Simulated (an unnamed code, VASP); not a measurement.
# One calculation of Ti2Al, two programs

File INCAR:

```
PREC = Accurate ; ENCUT = 520
EDIFF = 1E-6 ; ISMEAR = 0
SIGMA = 0.1 ; LREAL = False
LASPH = True ; NELM = 80
ALGO = Fast ; ISIF = 2
LWAVE = False ; LCHARG = False
GGA = PE ; NBANDS = 36
```

File KPOINTS:

```
Automatic mesh
0
Gamma
  4 4 4
```

Contents of POSCAR:

```
Ti2Al
1.0
    0.0000000000      3.5966636000      3.5966636000
    3.5966636000      0.0000000000      3.5966636000
    3.5966636000      3.5966636000      0.0000000000
Ti Al
4 2
Direct
    0.6250000000      0.6250000000      0.6250000000
    0.1250000000      0.6250000000      0.6250000000
    0.6250000000      0.1250000000      0.6250000000
    0.6250000000      0.6250000000      0.1250000000
    0.0000000000      0.0000000000      0.0000000000
    0.2500000000      0.2500000000      0.2500000000
```

Input for the unnamed code:

```yaml
crystal:
  lattice:
    - [0.0, 3.5966636, 3.5966636]
    - [3.5966636, 0.0, 3.5966636]
    - [3.5966636, 3.5966636, 0.0]
  atoms:
    - { symbol: Ti, position: [0.625, 0.625, 0.625] }
    - { symbol: Ti, position: [0.125, 0.625, 0.625] }
    - { symbol: Ti, position: [0.625, 0.125, 0.625] }
    - { symbol: Ti, position: [0.625, 0.625, 0.125] }
    - { symbol: Al, position: [0.0, 0.0, 0.0] }
    - { symbol: Al, position: [0.25, 0.25, 0.25] }
basis:
  ecutwfc: 420
kpoints:
  mp_grid: { grid: [4, 4, 4] }
hamiltonian:
  xc: pbe
scf:
  occupations: { method: gaussian, width: 0.1 }
  lower_state_search: "off"
output:
  forces: true
  stress: true
  eigenvalues: true
```

Change from the starting cell: species swapped into the ErAl2 type (Fd-3m, No. 227).

Alike in both runs: task single point; functional PBE; k mesh 4 × 4 × 4; occupations gaussian, width 0.1 eV; no spin polarisation.

|  | VASP | unnamed code |
| --- | --- | --- |
| version | VASP 6.6.1 | unnamed code |
| potentials or method | VASP PAW PBE potentials, release 64 (Ti_sv, Al) | scalar-relativistic, plane waves, PAW |
| plane-wave cutoff (eV) | 520 | 420 |
| valence electrons in the cell | 54 | 54 |

|  | VASP | unnamed code | unnamed code less VASP |
| --- | --- | --- | --- |
| gap on the k mesh at the Fermi level (eV) | none | none | - |
| pressure (GPa) | 10.2 | 10.5 | +0.23 |

A gap of «none» marks a metal or a gap that the smearing closes.

The k mesh is coarse, so the values compare programs but aren't converged.

Cost of the runs:

- unnamed code: 3.9 s of wall time on 1 thread of an Intel Xeon at 2.5 GHz (Skylake/Cascade Lake), started by `dft run input.yaml --threads 1 --pin off --max-ram 2560MiB --backend cpu --events-out ev --progress --plain --runs-dir out`.

Each run was timed once on a shared host, so it is rough. A run may also have computed things that aren't shown. The unnamed code was a development build. These times show the scale of the cost.
